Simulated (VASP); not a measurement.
# GaAs (GaAs (110), 3 layers) in VASP: notebook

Runs on GaAs (GaAs (110), 3 layers). Level: PBE. Tasks: single point.

Everything below comes from runs of VASP 6.6.1. Logs are shortened: lines on timing, memory, paths and dates and some standing lists are left out, and cuts for length are marked.

**1. The cell of the first run**

The cell holds a slab with vacuum, 6 atoms: a = 4.062 Å, b = 5.745 Å, c = 20.062 Å, α = 90.00°, β = 90.00°, γ = 90.00°.

**2. Single point, PBE**

Input file INCAR:

```
SYSTEM = GaAs
PREC = Accurate ; ENCUT = 520
EDIFF = 1E-6 ; ISMEAR = -1
SIGMA = 0.02 ; LREAL = .FALSE.
LASPH = .TRUE. ; NELM = 60
ALGO = Normal ; ISIF = 2
LWAVE = .FALSE. ; LCHARG = .TRUE.
LDIPOL = .TRUE. ; IDIPOL = 3
DIPOL = 0.5 0.5 0.500 ; GGA = PE
LELF = .TRUE. ; LVHAR = .TRUE.
LVACPOTAV = .TRUE. ; NBANDS = 36
```

Input file KPOINTS:

```
Automatic mesh
0
G
  8 5 1
  0 0 0
```

Input file POSCAR:

```
GaAs
1.0
    4.0620561020      0.0000000000      0.0000000000
    0.0000000000      5.7446148306      0.0000000000
    0.0000000000      0.0000000000     20.0621000000
Ga As
3 3
Direct
    0.2500000000      0.1250000000      0.3987629385
    0.7500000000      0.6250000000      0.5000000000
    0.2500000000      0.1250000000      0.6012370615
    0.7500000000      0.8750000000      0.3987629385
    0.2500000000      0.3750000000      0.5000000000
    0.7500000000      0.8750000000      0.6012370615
```

Potentials or basis: VASP PAW PBE potentials, release 64 (Ga_d, As).

The run is started by

```console
> cat potpaw_PBE.64/Ga_d/POTCAR potpaw_PBE.64/As/POTCAR > POTCAR
> mpirun -np 1 vasp_std > vasp.out
```

OUTCAR:

```text
SYSTEM = GaAs
   PREC = Accurate
   ENCUT = 520
   EDIFF = 1E-6
   ISMEAR = -1
   LREAL = .FALSE.
   LASPH = .TRUE.
   NELM = 60
   ISIF = 2
   GGA = PE

 ion  position               nearest neighbor table
   1  0.250  0.125  0.399-   4 2.49   4 2.49   5 2.49
   2  0.750  0.625  0.500-   5 2.49   5 2.49   6 2.49   4 2.49
   3  0.250  0.125  0.601-   6 2.49   6 2.49   5 2.49
   4  0.750  0.875  0.399-   1 2.49   1 2.49   2 2.49
   5  0.250  0.375  0.500-   2 2.49   2 2.49   3 2.49   1 2.49
   6  0.750  0.875  0.601-   3 2.49   3 2.49   2 2.49

  LATTYP: Found a simple orthorhombic cell.
 ALAT       =     4.0620561020
 B/A-ratio  =     1.4142135624
 C/A-ratio  =     4.9389027370

  Lattice vectors:

 A1 = (   4.0620561020,   0.0000000000,   0.0000000000)
 A2 = (   0.0000000000,   5.7446148306,   0.0000000000)
 A3 = (   0.0000000000,   0.0000000000,  20.0621000000)

Analysis of symmetry for initial positions (statically):
=====================================================================
 Subroutine PRICEL returns:
 Original cell was already a primitive cell.

 Routine SETGRP: Setting up the symmetry group for a
 simple orthorhombic supercell.

 Subroutine GETGRP returns: Found  4 space group operations
 (whereof  2 operations were pure point group operations)
 out of a pool of  8 trial point group operations.

The static configuration has the point symmetry C_1h.
 The point group associated with its full space group is C_2v.

Analysis of symmetry for dynamics (positions and initial velocities):
=====================================================================
 Subroutine PRICEL returns:
 Original cell was already a primitive cell.

 Routine SETGRP: Setting up the symmetry group for a
 simple orthorhombic supercell.

 Subroutine GETGRP returns: Found  4 space group operations
 (whereof  2 operations were pure point group operations)
 out of a pool of  8 trial point group operations.

The dynamic configuration has the point symmetry C_1h.
 The point group associated with its full space group is C_2v.

 Subroutine INISYM returns: Found  4 space group operations
 (whereof  2 operations are pure point group operations),
 and found     1 'primitive' translations

[... 93 lines left out ...]
   LREAL  =      F    real-space projection
   EDIFFG = 0.1E-04   stopping-criterion for IOM
   NSW    =      0    number of steps for IOM
   IBRION =     -1    ionic relax: 0-MD 1-quasi-New 2-CG
   NFREE  =      0    steps in history (QN), initial steepest desc. (CG)
   ISIF   =      2    stress and relaxation
   ISYM   =      2    0-nonsym 1-usesym 2-fastsym
   POTIM  = 0.5000    time-step for ionic-motion
   TEBEG  =    0.0;   TEEND  =   0.0 temperature during run
   PSTRESS=    0.0 pullay stress
   NELECT =      54.0000    total number of electrons
   NUPDOWN=      -1.0000    fix difference up-down
   EMIN   =  10.00;   EMAX   =-10.00  energy-range for DOS
   EFERMI =   0.00;   METHOD = LEGACY
   ISMEAR =    -1;   SIGMA  =   0.02  broadening in eV -4-tet -1-fermi 0-gaus
   EFERMI_NEDOS =   21; number of points for ismear=-14 and -15
   IALGO  =     38    algorithm
   IMIX   =      4    mixing-type and parameters
     AMIX     =   0.40;   BMIX     =  1.00
     AMIX_MAG =   1.60;   BMIX_MAG =  1.00
  volume/ion in A,a.u.               =      78.02       526.54
  Fermi-wavevector in a.u.,A,eV,Ry     =   0.796914  1.505950  8.640687  0.635073
  Thomas-Fermi vector in A             =   1.903530
   LORBIT       =      0    0 simple, 1 ext, 2 COOP (PROOUT), +10 PAW based schemes
   GGA     = PE    functional components
   LHFCALC =     F    Hartree Fock is set to
   AEXX    =    0.0000 exact exchange contribution
   IVDW    =     0    specifies the selected vdW correction
   LEPSILON=     F    determine dielectric tensor
   LRPA    =     F    only Hartree local field effects (RPA)
 non-spin polarized calculation
  energy-cutoff  :      520.00
  volume of cell :      468.15
 maximum number of plane-waves:     12635
   NGX = 15   NGY = 21   NGZ = 75

 number of electron      54.0000041 magnetization

 dipolmoment           0.000000      0.000000      0.000000 electrons x Angstroem

 Free energy of the ion-electron system (eV)
  ---------------------------------------------------
  ext. energy  EPLUGINS =         0.00000000
  ---------------------------------------------------
  free energy    TOTEN  =       -21.82267945 eV

  energy without entropy =      -21.81441809  energy(sigma->0) =      -21.81854877

 E-fermi :  -2.2207     XC(G=0):  -3.6286

 val. band max:       -2.2323151871   @ k =   0.5000   0.0000   0.0000
 cond. band min:      -2.2140882192   @ k =   0.5000   0.2000   0.0000
 fundamental gap:      0.0182269679
 Fermi energy:        -2.2206873092

 k-point     1 :       0.0000    0.0000    0.0000
  band No.  band energies     occupation
      1     -17.1999      2.00000
      2     -17.1669      2.00000
      3     -17.1621      2.00000
      4     -17.1526      2.00000
      5     -17.1093      2.00000
      6     -17.1077      2.00000
[... 574 lines left out ...]
     35       3.3322      0.00000
     36       3.4495      0.00000

------------------------ aborting loop because EDIFF is reached ----------------------------------------

  FORCE on cell =-STRESS in cart. coord.  units (eV):
  Direction    XX          YY          ZZ          XY          YZ          ZX
  --------------------------------------------------------------------------------------
  -------------------------------------------------------------------------------------
  Total       -1.8155058     -2.2598146      1.9907237      0.0000000      0.0000000      0.0000000
  in kB       -6.2133382     -7.7339287      6.8129992      0.0000000      0.0000000      0.0000000
  external PRESSURE =      -2.3780892 kB  Pullay stress =       0.0000000 kB

 VOLUME and BASIS-vectors are now :
 -----------------------------------------------------------------------------
  energy-cutoff  :      520.00
  volume of cell :      468.15
      direct lattice vectors                 reciprocal lattice vectors
     4.062056102  0.000000000  0.000000000     0.246180746  0.000000000  0.000000000
     0.000000000  5.744614831  0.000000000     0.000000000  0.174076075  0.000000000
     0.000000000  0.000000000 20.062100000     0.000000000  0.000000000  0.049845231

 POSITION                                       TOTAL-FORCE (eV/Angst)
 -----------------------------------------------------------------------------------
      1.01551      0.71808      8.00002        -0.000000     -1.059836      0.734696
      3.04654      3.59038     10.03105         0.000000      0.577402      0.000000
      1.01551      0.71808     12.06208        -0.000000     -1.059836     -0.734696
      3.04654      5.02654      8.00002         0.000000      0.403419     -1.226645
      1.01551      2.15423     10.03105         0.000000      0.735433      0.000000
      3.04654      5.02654     12.06208         0.000000      0.403419      1.226645
 -----------------------------------------------------------------------------------
    total drift:                                0.000000      0.000371      0.000000

  FREE ENERGIE OF THE ION-ELECTRON SYSTEM (eV)
  ---------------------------------------------------
  free  energy   TOTEN  =       -21.8226794455 eV

  energy  without entropy=      -21.8144180873  energy(sigma->0) =      -21.81854877

 vacuum level on the upper side and lower side of the slab         2.519         2.519
```

Run time: 13 min. Hardware: 1 thread of AMD EPYC 7R13, shared host; peak memory 0.55 GiB.

What came out:

```
Free energy            : -21.8227 eV
Largest force          : 1.291 eV/Å
Band gap on the k mesh : zero (filled and empty bands touch)
```

Forces on the atoms (eV/Å):
```
Ga   0.000 -1.060  0.735
Ga   0.000  0.577  0.000
Ga   0.000 -1.060 -0.735
As   0.000  0.403 -1.227
As   0.000  0.735  0.000
As   0.000  0.403  1.227
```

**3. Single point, PBE**

Input file INCAR:

```
SYSTEM = GaAs
ALGO = Normal
DIPOL = 0.5 0.5 0.500
EDIFF = 1E-6
ENCUT = 520
GGA = PE
IDIPOL = 3
ISIF = 2
ISMEAR = -1
LASPH = .TRUE.
LCHARG = .TRUE.
LDIPOL = .TRUE.
LELF = .TRUE.
LREAL = .FALSE.
LVACPOTAV = .TRUE.
LVHAR = .TRUE.
LWAVE = .FALSE.
NBANDS = 36
NELM = 80
PREC = Accurate
SIGMA = 0.02
```

Input file KPOINTS:

```
k-points
0
G
  8 5 1
  0 0 0
```

Input file POSCAR:

```
GaAs
1.0
    4.0620561020      0.0000000000      0.0000000000
    0.0000000000      5.7446148306      0.0000000000
    0.0000000000      0.0000000000     20.0621000000
Ga As
3 3
Direct
    0.2500000000      0.0878577836      0.4175662779
    0.7500000000      0.6719764895      0.5000005006
    0.2500000000      0.0878612737      0.5824335961
    0.7500000000      0.8703475729      0.3869845305
    0.2500000000      0.4116062581      0.4999994754
    0.7500000000      0.8703506222      0.6130156196
```

Potentials or basis: VASP PAW PBE potentials, release 64 (Ga_d, As).

The run is started by

```console
> cat potpaw_PBE.64/Ga_d/POTCAR potpaw_PBE.64/As/POTCAR > POTCAR
> mpirun -np 1 vasp_std > vasp.out
```

Wall time 11 min (1 thread of AMD EPYC 7R13, shared host); peak memory 0.55 GiB.

It converged, with:

```yaml
Free_energy: -23.0754 eV
Largest_force: 0.030 eV/Å
Band_gap_on_the_k_mesh: 0.34 eV, indirect (least direct gap 0.96 eV)
```

Forces in eV/Å, atoms in the order of the input:
```
Ga   0.000  0.004 -0.003
Ga   0.000 -0.003  0.000
Ga   0.000  0.004  0.003
As   0.000 -0.008 -0.029
As   0.000  0.012  0.000
As   0.000 -0.008  0.029
```

Levels at points of the mesh, in eV from the valence-band top:
| k point | band 23 | band 24 | band 25 | band 26 | band 27 | band 28 | band 29 | band 30 | band 31 | band 32 |
| --- | --- | --- | --- | --- | --- | --- | --- | --- | --- | --- |
| (0.00, 0.00, 0.00) | -1.90 | -1.03 | -0.85 | -0.83 | 0.00 | 1.14 | 1.64 | 2.41 | 2.69 | 3.66 |
| (0.50, 0.00, 0.00) | -1.82 | -1.78 | -1.43 | -1.42 | -0.62 | 0.34 | 1.82 | 2.63 | 2.82 | 3.31 |

**4. Single point, PBE**

Input file INCAR:

```
ALGO = Normal
DIPOL = 0.5 0.5 0.500
EDIFF = 1E-6
ENCUT = 520
GGA = PE
IDIPOL = 3
ISIF = 2
ISMEAR = -1
LASPH = True
LCHARG = False
LDIPOL = True
LREAL = False
LWAVE = False
NBANDS = 36
NELM = 100
PREC = Accurate
SIGMA = 0.02
```

Input file KPOINTS:

```
k-points
0
Gamma
  8 5 1
```

POSCAR is that of step 3.

The run is started by

```console
> cat potpaw_PBE.64/Ga_d/POTCAR potpaw_PBE.64/As/POTCAR > POTCAR
> mpirun -np 1 vasp_std > vasp.out
```

Wall time 9.6 min (1 thread of AMD EPYC 7R13, shared host); peak memory 0.55 GiB.

Results (log left out):

```
Free energy            : -23.0754 eV
Largest force          : 0.030 eV/Å
Band gap on the k mesh : 0.34 eV, indirect (least direct gap 0.96 eV)
```

Forces in eV/Å, atoms in the order of the input:
```
Ga   0.000  0.004 -0.003
Ga   0.000 -0.003  0.000
Ga   0.000  0.004  0.003
As   0.000 -0.008 -0.029
As   0.000  0.012  0.000
As   0.000 -0.008  0.029
```

Levels at points of the mesh, in eV from the valence-band top:
| k point | band 24 | band 25 | band 26 | band 27 | band 28 | band 29 | band 30 | band 31 |
| --- | --- | --- | --- | --- | --- | --- | --- | --- |
| (0.00, 0.00, 0.00) | -1.03 | -0.85 | -0.83 | 0.00 | 1.14 | 1.64 | 2.41 | 2.69 |
| (0.50, 0.00, 0.00) | -1.78 | -1.43 | -1.42 | -0.62 | 0.34 | 1.82 | 2.63 | 2.82 |
